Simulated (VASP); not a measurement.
Here is a VASP 6.6.1 calculation.

File INCAR:

```
SYSTEM = KPrI4
ALGO = Normal ; EDIFF = 1E-7
EDIFFG = -0.08 ; ENCUT = 500
GGA = PE ; GGA_COMPAT = .False.
IBRION = 2 ; ISIF = 3
ISMEAR = 0 ; LASPH = .True.
LCHARG = .False. ; LMAXMIX = 6
LREAL = .False. ; LWAVE = .False.
NELM = 200 ; NELMIN = 4
NSW = 36 ; PREC = Accurate
SIGMA = 0.15
```

KPOINTS

```
k-points
0
Gamma
  2 2 2
  0 0 0
```

File POSCAR:

```
KPrI4
1.0
    0.0000000000      5.0466682300      5.0466682300
    5.0466682300      0.0000000000      5.0466682300
    5.0466682300      5.0466682300      0.0000000000
K Pr I
1 1 4
Direct
    0.5000000000      0.5000000000      0.5000000000
    0.7500000000      0.7500000000      0.7500000000
    0.1248150700      0.6255548000      0.1248150700
    0.1248150700      0.1248150700      0.6255548000
    0.1248150700      0.1248150700      0.1248150700
    0.6255548000      0.1248150700      0.1248150700
```

Potentials or basis: VASP PAW PBE potentials, release 64 (K_sv, Pr_3, I), 4f in core.

The run is started by

```sh
$ cat potpaw_PBE.64/K_sv/POTCAR potpaw_PBE.64/Pr_3/POTCAR potpaw_PBE.64/I/POTCAR > POTCAR
$ mpirun -np 1 vasp_std > vasp.out
```

Task: Estimate the band gap on the k mesh.

Result: Zero (bands 24 and 25 overlap by 0.09 eV).

Forces on the atoms (eV/Å):
```
K    0.000  0.000  0.000
Pr   0.000  0.000  0.000
I    0.017 -0.017  0.017
I    0.017  0.017 -0.017
I   -0.017 -0.017 -0.017
I   -0.017  0.017  0.017
```

Caveat: the k points lie up to 0.54 Å⁻¹ apart in the final cell; the relaxation stopped at its first step, so nothing moved; spin-orbit coupling is left out, which moves the levels of the heavy elements; the 4f electrons are frozen in the core, so they carry no moment and show no levels; the run has no spin polarisation. Spin polarisation is off, so any magnetic state and its effect on volume and gap are missing.

Timing: the PBE cell relaxation behind this (6 atoms in its input) took 36 s on one MPI rank of Intel Xeon 6975P-C (Granite Rapids). The host was shared, so the time is rough.
